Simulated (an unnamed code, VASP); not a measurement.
**CoSn2 in VASP and in the unnamed code**

INCAR

```
SYSTEM = CoSn2
ALGO = Fast ; EDIFF = 1E-6
ENCUT = 520 ; ISIF = 2
ISMEAR = 0 ; LASPH = .TRUE.
LCHARG = .FALSE. ; LREAL = .FALSE.
LWAVE = .FALSE. ; NBANDS = 46
NELM = 100 ; PREC = Accurate
SIGMA = 0.1
```

File KPOINTS:

```
k-points
0
G
  8 8 8
  0 0 0
```

File POSCAR:

```
CoSn2
1.0
   -3.1902694327      3.1902694327      2.7410806458
    3.1902694327     -3.1902694327      2.7410806458
    3.1902694327      3.1902694327     -2.7410806458
Co Sn
2 4
Direct
    0.2500000000      0.2500000000      0.0000000000
    0.7500000000      0.7500000000      0.0000000000
    0.6661601449      0.1661601449      0.8323202897
    0.1661601449      0.3338398551      0.5000000000
    0.3338398551      0.8338398551      0.1676797103
    0.8338398551      0.6661601449      0.5000000000
```

Input for the unnamed code:

```yaml
crystal:
  lattice:
    - [-3.1902694327, 3.1902694327, 2.7410806458]
    - [3.1902694327, -3.1902694327, 2.7410806458]
    - [3.1902694327, 3.1902694327, -2.7410806458]
  atoms:
    - { symbol: Co, position: [0.25, 0.25, 0.0] }
    - { symbol: Co, position: [0.75, 0.75, 0.0] }
    - { symbol: Sn, position: [0.6661601449, 0.1661601449, 0.8323202897] }
    - { symbol: Sn, position: [0.1661601449, 0.3338398551, 0.5] }
    - { symbol: Sn, position: [0.3338398551, 0.8338398551, 0.1676797103] }
    - { symbol: Sn, position: [0.8338398551, 0.6661601449, 0.5] }
basis:
  ecutwfc: 420
kpoints:
  mp_grid: { grid: [8, 8, 8] }
  band_path:
    path:
      - [[0.0, 0.0, 0.0], [0.0, 0.0, 0.5], [-0.5, 0.5, 0.5], [0.0, 0.0, 0.0], [0.43455631, 0.43455631, -0.43455631]]
      - [[-0.43455631, 0.56544369, 0.43455631], [-0.5, 0.5, 0.5]]
      - [[0.0, 0.0, 0.5], [0.25, 0.25, 0.25], [0.0, 0.5, 0.0], [0.0, 0.0, 0.0]]
    npoints: 14
hamiltonian:
  xc: lda
scf:
  occupations: { method: gaussian, width: 0.1 }
  n_extra_bands: 15
output:
  forces: true
  stress: true
  eigenvalues: true
  populations: true
  dos: { projected: true, de: 0.02, nscf_kmesh: { grid: [12, 12, 12] } }
  bader: true
  write_density: true
  write_potential: true
  elf: true
  volumetric_format: npy
```

Alike in both runs: task single point; functional LDA; k mesh 8 × 8 × 8; occupations gaussian, width 0.1 eV; no spin polarisation.

|  | VASP | unnamed code |
| --- | --- | --- |
| version | VASP 6.6.1 | unnamed code |
| potentials or method | VASP PAW LDA potentials, release 64 (Co, Sn_d), cutoff 520 eV | scalar-relativistic, plane waves, PAW |
| valence electrons in the cell | 74 | 90 |

|  | VASP | unnamed code | unnamed code less VASP |
| --- | --- | --- | --- |
| gap on the k mesh at the Fermi level (eV) | none | none | - |
| pressure (GPa) | -7.9 | -8.0 | -0.07 |
| traceless stress, the component that is largest in VASP (GPa) | 0.37 | 0.35 | -0.026 |
| rms of the force components (eV/Å) | 0.053 | 0.050 | -0.0029 |

LDA's correlation is that of Perdew and Zunger in VASP and of Perdew and Wang (1992) in the unnamed code. Atom by atom the forces differ by 0.003 eV/Å (rms over components). A gap of «none» marks a metal or a gap that the smearing closes. VASP's potentials hold 74 valence electrons a cell and the unnamed code's 90, so a difference there can come from the potentials and not from the codes.

Cost of the runs:

|  | VASP | unnamed code |
| --- | --- | --- |
| wall time | not given | 68 s |
| run on | 1 core | 1 thread |
| processor | AMD EPYC 7R13 | Intel Xeon 6975P-C (Granite Rapids) |
| launch command | `mpirun -np 1 vasp_std > vasp.out` | `dft run input.yaml --threads 1 --pin off --max-ram 2560MiB --backend cpu --events-out ev --progress --plain --runs-dir out` |

Each run was timed once on a host shared with other jobs, which can slow it. A run may also have computed things that aren't shown. The unnamed code was a development build. These times show the scale of the cost.
